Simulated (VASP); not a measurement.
# BeSe (F-43m) in VASP: a series of runs

Runs on BeSe. Level: PBE. Tasks: single point, relaxation of volume and atoms at fixed shape.

Program: VASP 6.6.1. These are calculated values, not measurements. Logs are shortened: lines on timing, memory, paths and dates and some standing lists are left out, and cuts for length are marked.

**1. The cell of the first run**

Symmetry: F-43m, No. 216, cubic system. The conventional cell has a = 5.178 Å, b = 5.178 Å, c = 5.178 Å, α = 90.00°, β = 90.00°, γ = 90.00°. Within 3.0 Å of Be (site symmetry -43m) lie 4 Se at 2.24 Å. Se (site symmetry -43m) has 4 Be at 2.24 Å within 3.0 Å.

**2. Single point, PBE**

Input file INCAR:

```
PREC = Accurate
ENCUT = 600
EDIFF = 1E-6
ISMEAR = -1
SIGMA = 0.01
LREAL = False
LASPH = True
NELM = 120
ALGO = Normal
ISIF = 2
LWAVE = False
LCHARG = True
GGA = PE
LELF = True
LVHAR = True
NBANDS = 11
GGA_COMPAT = False
```

Input file KPOINTS:

```
Automatic mesh
0
Gamma
  8 8 8
```

Input file POSCAR:

```
BeSe
1.0
    0.0000000000      2.5888422420      2.5888422420
    2.5888422420      0.0000000000      2.5888422420
    2.5888422420      2.5888422420      0.0000000000
Be Se
1 1
Direct
    0.0000000000      0.0000000000      0.0000000000
    0.2500000000      0.2500000000      0.2500000000
```

Potentials or basis: VASP PAW PBE potentials, release 64 (Be, Se).

Run with:

```sh
$ cat potpaw_PBE.64/Be/POTCAR potpaw_PBE.64/Se/POTCAR > POTCAR
$ mpirun -np 1 vasp_std > vasp.out
```

OUTCAR:

```text
PREC = Accurate
   ENCUT = 600
   EDIFF = 1E-6
   ISMEAR = -1
   LREAL = False
   LASPH = True
   NELM = 120
   ISIF = 2
   GGA = PE

 ion  position               nearest neighbor table
   1  0.000  0.000  0.000-   2 2.24   2 2.24   2 2.24   2 2.24
   2  0.250  0.250  0.250-   1 2.24   1 2.24   1 2.24   1 2.24

  LATTYP: Found a face centered cubic cell.
 ALAT       =     5.1776844840

  Lattice vectors:

 A1 = (   0.0000000000,   2.5888422420,   2.5888422420)
 A2 = (   2.5888422420,   0.0000000000,   2.5888422420)
 A3 = (   2.5888422420,   2.5888422420,   0.0000000000)

Analysis of symmetry for initial positions (statically):
=====================================================================
 Subroutine PRICEL returns:
 Original cell was already a primitive cell.

 Routine SETGRP: Setting up the symmetry group for a
 face centered cubic supercell.

 Subroutine GETGRP returns: Found 24 space group operations
 (whereof 24 operations were pure point group operations)
 out of a pool of 48 trial point group operations.

The static configuration has the point symmetry T_d .

Analysis of symmetry for dynamics (positions and initial velocities):
=====================================================================
 Subroutine PRICEL returns:
 Original cell was already a primitive cell.

 Routine SETGRP: Setting up the symmetry group for a
 face centered cubic supercell.

 Subroutine GETGRP returns: Found 24 space group operations
 (whereof 24 operations were pure point group operations)
 out of a pool of 48 trial point group operations.

The dynamic configuration has the point symmetry T_d .

 Subroutine INISYM returns: Found 24 space group operations
 (whereof 24 operations are pure point group operations),
 and found     1 'primitive' translations

----------------------------------------------------------------------------------------

                                     Primitive cell

  volume of cell :      34.7014

  direct lattice vectors                    reciprocal lattice vectors
     0.000000000  2.588842242  2.588842242    -0.193136527  0.193136527  0.193136527
     2.588842242  0.000000000  2.588842242     0.193136527 -0.193136527  0.193136527
     2.588842242  2.588842242  0.000000000     0.193136527  0.193136527 -0.193136527

  length of vectors
     3.661175809  3.661175809  3.661175809     0.334522278  0.334522278  0.334522278

  position of ions in fractional coordinates (direct lattice)
     0.000000000  0.000000000  0.000000000
     0.250000000  0.250000000  0.250000000

  ion indices of the primitive-cell ions
   primitive index   ion index
                 1           1
                 2           2

----------------------------------------------------------------------------------------

 KPOINTS: Automatic mesh

Automatic generation of k-mesh.
 Grid dimensions read from file:
 generate k-points for:    8    8    8

 Generating k-lattice:

  Cartesian coordinates                     Fractional coordinates (reciprocal lattice)
    -0.024142066  0.024142066  0.024142066     0.125000000  0.000000000  0.000000000
     0.024142066 -0.024142066  0.024142066     0.000000000  0.125000000  0.000000000
     0.024142066  0.024142066 -0.024142066     0.000000000  0.000000000  0.125000000

  Length of vectors
     0.041815285  0.041815285  0.041815285

  Shift w.r.t. Gamma in fractional coordinates (k-lattice)
     0.000000000  0.000000000  0.000000000

 Subroutine IBZKPT returns following result:
 ===========================================

 Found     29 irreducible k-points:

 Following reciprocal coordinates:
            Coordinates               Weight
  0.000000  0.000000  0.000000      1.000000
  0.125000  0.000000  0.000000      8.000000
  0.250000  0.000000  0.000000      8.000000
  0.375000  0.000000  0.000000      8.000000
  0.500000  0.000000  0.000000      4.000000
  0.125000  0.125000  0.000000      6.000000
[... 16 lines left out ...]
  0.500000  0.250000  0.125000     48.000000
 -0.375000  0.250000  0.125000     24.000000
 [... further k-points ...]
   k-points           NKPTS =     29   k-points in BZ     NKDIM =     29   number of bands    NBANDS=     11
   number of dos      NEDOS =    301   number of ions     NIONS =      2
   total plane-waves  NPLWV =  27000
   dimension x,y,z NGX =    30 NGY =   30 NGZ =   30
   dimension x,y,z NGXF=    60 NGYF=   60 NGZF=   60
   ions per type =               1   1
   NGX,Y,Z   is equivalent  to a cutoff of  13.62, 13.62, 13.62 a.u.
   NGXF,Y,Z  is equivalent  to a cutoff of  27.24, 27.24, 27.24 a.u.
 SYSTEM =  unknown system
   PREC   = accura    normal or accurate (medium, high low for compatibility)
   ISTART =      0    job   : 0-new  1-cont  2-samecut
   ICHARG =      2    charge: 1-file 2-atom 10-const
   ISPIN  =      1    spin polarized calculation?
   LNONCOLLINEAR =      F non collinear calculations
   LSORBIT =      F    spin-orbit coupling
   LASPH  =      T    aspherical Exc in radial PAW
   ENCUT  =  600.0 eV  44.10 Ry    6.64 a.u.   7.31  7.31  7.31*2*pi/ulx,y,z
   NELM   =    120;   NELMIN=  2; NELMDL= -5     # of ELM steps
   EDIFF  = 0.1E-05   stopping-criterion for ELM
   LREAL  =      F    real-space projection
   EDIFFG = 0.1E-04   stopping-criterion for IOM
   NSW    =      0    number of steps for IOM
   IBRION =     -1    ionic relax: 0-MD 1-quasi-New 2-CG
   NFREE  =      0    steps in history (QN), initial steepest desc. (CG)
   ISIF   =      2    stress and relaxation
   ISYM   =      2    0-nonsym 1-usesym 2-fastsym
   POTIM  = 0.5000    time-step for ionic-motion
   TEBEG  =    0.0;   TEEND  =   0.0 temperature during run
   PSTRESS=    0.0 pullay stress
   NELECT =       8.0000    total number of electrons
   NUPDOWN=      -1.0000    fix difference up-down
   EMIN   =  10.00;   EMAX   =-10.00  energy-range for DOS
   EFERMI =   0.00;   METHOD = LEGACY
   ISMEAR =    -1;   SIGMA  =   0.01  broadening in eV -4-tet -1-fermi 0-gaus
   EFERMI_NEDOS =   21; number of points for ismear=-14 and -15
   IALGO  =     38    algorithm
   IMIX   =      4    mixing-type and parameters
     AMIX     =   0.40;   BMIX     =  1.00
     AMIX_MAG =   1.60;   BMIX_MAG =  1.00
  volume/ion in A,a.u.               =      17.35       117.09
  Fermi-wavevector in a.u.,A,eV,Ry     =   1.003820  1.896945 13.709977  1.007655
  Thomas-Fermi vector in A             =   2.136396
   LORBIT       =      0    0 simple, 1 ext, 2 COOP (PROOUT), +10 PAW based schemes
   GGA     = PE    functional components
   LHFCALC =     F    Hartree Fock is set to
   AEXX    =    0.0000 exact exchange contribution
   IVDW    =     0    specifies the selected vdW correction
   LEPSILON=     F    determine dielectric tensor
   LRPA    =     F    only Hartree local field effects (RPA)
 non-spin polarized calculation
  energy-cutoff  :      600.00
  volume of cell :       34.70
 maximum number of plane-waves:      1174
 NGX is ok and might be reduce to    30

 number of electron       8.0000000 magnetization

 Free energy of the ion-electron system (eV)
  ---------------------------------------------------
  ext. energy  EPLUGINS =         0.00000000
  ---------------------------------------------------
  free energy    TOTEN  =        -8.85921149 eV

  energy without entropy =       -8.85921149  energy(sigma->0) =       -8.85921149

 E-fermi :   3.3634     XC(G=0):  -9.3515

 val. band max:        3.1752294073   @ k =   0.0000   0.0000   0.0000
 cond. band min:       5.8386007375   @ k =   0.5000   0.5000   0.0000
 fundamental gap:      2.6633713302
 Fermi energy:         3.3633991603

 k-point     1 :       0.0000    0.0000    0.0000
  band No.  band energies     occupation
      1     -10.4992      2.00000
      2       3.1752      2.00000
      3       3.1752      2.00000
      4       3.1752      2.00000
      5       7.3975      0.00000
      6       8.1869      0.00000
      7       8.1869      0.00000
      8       8.1869      0.00000
      9      15.0971      0.00000
     10      15.6329      0.00000
     11      15.6329      0.00000

 k-point     2 :       0.1250    0.0000    0.0000
  band No.  band energies     occupation
      1     -10.3503      2.00000
      2       1.8859      2.00000
      3       2.9710      2.00000
      4       2.9710      2.00000
      5       7.6715      0.00000
      6       8.5268      0.00000
      7       8.5268      0.00000
      8       9.2264      0.00000
      9      14.7223      0.00000
     10      14.7223      0.00000
     11      15.2909      0.00000

 k-point     3 :       0.2500    0.0000    0.0000
  band No.  band energies     occupation
      1      -9.9462      2.00000
      2      -0.1615      2.00000
      3       2.5680      2.00000
      4       2.5680      2.00000
      5       7.5942      0.00000
      6       9.0643      0.00000
      7       9.0643      0.00000
      8      11.3818      0.00000
      9      14.4063      0.00000
     10      14.4063      0.00000
     11      15.1637      0.00000

 k-point     4 :       0.3750    0.0000    0.0000
  band No.  band energies     occupation
      1      -9.4506      2.00000
      2      -1.7743      2.00000
      3       2.2452      2.00000
      4       2.2452      2.00000
      5       7.4833      0.00000
      6       9.1840      0.00000
      7       9.1840      0.00000
      8      12.8603      0.00000
      9      15.4414      0.00000
     10      15.6371      0.00000
     11      15.6371      0.00000

 k-point     5 :       0.5000    0.0000    0.0000
  band No.  band energies     occupation
      1      -9.2036      2.00000
      2      -2.4077      2.00000
      3       2.1275      2.00000
      4       2.1275      2.00000
      5       7.4387      0.00000
      6       9.1394      0.00000
      7       9.1394      0.00000
      8      13.1288      0.00000
      9      16.5561      0.00000
     10      17.3505      0.00000
     11      17.3505      0.00000
[... 211 lines left out ...]
 k-point    21 :       0.5000    0.5000    0.0000
  band No.  band energies     occupation
      1      -8.7612      2.00000
      2      -1.8031      2.00000
      3       0.5881      2.00000
      4       0.5881      2.00000
      5       5.8386      0.00000
      6       7.3875      0.00000
      7      14.7254      0.00000
      8      14.7254      0.00000
      9      17.5650      0.00000
     10      17.7861      0.00000
     11      19.3905      0.00000

 k-point    22 :       0.3750    0.2500    0.1250
  band No.  band energies     occupation
      1      -9.6193      2.00000
      2      -0.4196      2.00000
      3       1.0445      2.00000
      4       2.0381      2.00000
      5       7.9711      0.00000
      6       9.4017      0.00000
      7      10.0059      0.00000
      8      10.9420      0.00000
      9      13.9208      0.00000
     10      16.3703      0.00000
     11      17.1580      0.00000

 k-point    23 :       0.5000    0.2500    0.1250
  band No.  band energies     occupation
      1      -9.1891      2.00000
      2      -1.4501      2.00000
      3       0.4959      2.00000
      4       1.5871      2.00000
      5       8.4406      0.00000
      6       9.1970      0.00000
      7      10.6749      0.00000
      8      11.6409      0.00000
      9      15.0119      0.00000
     10      15.9084      0.00000
     11      18.3121      0.00000

 k-point    24 :      -0.3750    0.2500    0.1250
  band No.  band energies     occupation
      1      -8.9814      2.00000
      2      -1.9240      2.00000
      3       0.3837      2.00000
      4       1.3586      2.00000
      5       8.6475      0.00000
      6       8.8516      0.00000
      7      11.4125      0.00000
      8      12.7412      0.00000
      9      13.5151      0.00000
     10      17.5616      0.00000
     11      17.7390      0.00000

 [... further k-points ...]
[... 5 lines left out ...]
  --------------------------------------------------------------------------------------
  -------------------------------------------------------------------------------------
  Total        0.0406854      0.0406854      0.0406854     -0.0000000     -0.0000000     -0.0000000
  in kB        1.8784604      1.8784604      1.8784604     -0.0000000     -0.0000000     -0.0000000
  external PRESSURE =       1.8784604 kB  Pullay stress =       0.0000000 kB

 VOLUME and BASIS-vectors are now :
 -----------------------------------------------------------------------------
  energy-cutoff  :      600.00
  volume of cell :       34.70
      direct lattice vectors                 reciprocal lattice vectors
     0.000000000  2.588842242  2.588842242    -0.193136527  0.193136527  0.193136527
     2.588842242  0.000000000  2.588842242     0.193136527 -0.193136527  0.193136527
     2.588842242  2.588842242  0.000000000     0.193136527  0.193136527 -0.193136527

 POSITION                                       TOTAL-FORCE (eV/Angst)
 -----------------------------------------------------------------------------------
      0.00000      0.00000      0.00000         0.000000      0.000000      0.000000
      1.29442      1.29442      1.29442        -0.000000     -0.000000     -0.000000
 -----------------------------------------------------------------------------------
    total drift:                                0.000000      0.000000      0.000000

  FREE ENERGIE OF THE ION-ELECTRON SYSTEM (eV)
  ---------------------------------------------------
  free  energy   TOTEN  =        -8.8592114882 eV

  energy  without entropy=       -8.8592114882  energy(sigma->0) =       -8.85921149
```

Run time: 12 s. Hardware: 1 thread of AMD EPYC 7R13 (Zen 3), shared host; peak memory 0.14 GiB.

Results:

| Quantity | Value |
| --- | --- |
| Free energy | -8.8592 eV |
| Pressure | 0.2 GPa |
| Band gap on the k mesh | 2.66 eV (least direct gap 4.22 eV) |

Levels at points of the mesh, in eV from the valence-band top:
```tsv
k point	band 1	band 2	band 3	band 4	band 5	band 6	band 7	band 8	band 9
(0.00, 0.00, 0.00)	-13.67	0.00	0.00	0.00	4.22	5.01	5.01	5.01	11.92
(0.50, 0.00, 0.00)	-12.38	-5.58	-1.05	-1.05	4.26	5.96	5.96	9.95	13.38
(0.50, 0.50, 0.00)	-11.94	-4.98	-2.59	-2.59	2.66	4.21	11.55	11.55	14.39
```

**3. Relaxation of volume and atoms at fixed shape, PBE**

This run uses another cell than the first one, of 16.29 Å³/atom.

Input file INCAR:

```
PREC = Accurate ; ENCUT = 600
EDIFF = 1E-7 ; ISMEAR = -1
SIGMA = 0.01 ; LREAL = False
LASPH = True ; NELM = 120
ALGO = Normal ; ISIF = 8
LWAVE = False ; LCHARG = False
GGA = PE ; IBRION = 2
NSW = 80 ; EDIFFG = -0.03
GGA_COMPAT = False ; NELMIN = 4
```

Input file KPOINTS:

```
regular mesh
0
Gamma
  8 8 8
```

Input file POSCAR:

```
BeSe
1.0
    0.0000000000      2.5350000000      2.5350000000
    2.5350000000      0.0000000000      2.5350000000
    2.5350000000      2.5350000000      0.0000000000
Be Se
1 1
Direct
    0.0000000000      0.0000000000      0.0000000000
    0.2500000000      0.2500000000      0.2500000000
```

Potentials or basis: VASP PAW PBE potentials, release 64 (Be, Se).

Run with:

```sh
$ cat potpaw_PBE.64/Be/POTCAR potpaw_PBE.64/Se/POTCAR > POTCAR
$ mpirun -np 1 vasp_std > vasp.out
```

It took 20 s on 1 thread of AMD EPYC 7R13 (Zen 3), shared host; peak memory 0.15 GiB.

It converged, with:

```yaml
Free_energy: -8.8592 eV
Relaxed_volume: 17.39 Å³/atom
Relaxed_cell: a = 3.664 Å, b = 3.664 Å, c = 3.664 Å, α = 60.00°, β = 60.00°, γ = 60.00°
Space_group_after_relaxing_to_0.1_Å: F-43m (No. 216)
Energy_gained_by_relaxing: 18.2 meV/atom
Ionic_steps: 3
Pressure_after_relaxing: 0.0 GPa
Band_gap_on_the_k_mesh: 2.67 eV (least direct gap 4.21 eV)
```

Step by step:
```tsv
step	energy change (eV)	largest force (eV/Å)	pressure (GPa)	volume (Å³)
1	0.0000	0.0000	5.59	32.58
2	-0.0345	0.0000	-1.14	35.34
3	-0.0365	0.0000	0.02	34.78
```

Final structure:
```cif
data_structure
_symmetry_space_group_name_H-M 'P 1'
_symmetry_Int_Tables_number 1
_cell_length_a 3.6640
_cell_length_b 3.6640
_cell_length_c 3.6640
_cell_angle_alpha 60.000
_cell_angle_beta 60.000
_cell_angle_gamma 60.000
_cell_volume 34.78
loop_
_atom_site_label
_atom_site_type_symbol
_atom_site_fract_x
_atom_site_fract_y
_atom_site_fract_z
_atom_site_occupancy
Be1 Be 0.00000 0.00000 0.00000 1
Se1 Se 0.25000 0.25000 0.25000 1
```

Levels at points of the mesh, in eV from the valence-band top:
| k point | band 2 | band 3 | band 4 | band 5 | band 6 | band 7 |
| --- | --- | --- | --- | --- | --- | --- |
| (0.00, 0.00, 0.00) | 0.00 | 0.00 | 0.00 | 4.21 | 5.01 | 5.01 |
| (0.50, 0.00, 0.00) | -5.57 | -1.04 | -1.04 | 4.26 | 5.96 | 5.96 |
| (0.50, 0.50, 0.00) | -4.97 | -2.58 | -2.58 | 2.67 | 4.21 | 11.53 |

A k mesh can miss the band edges.
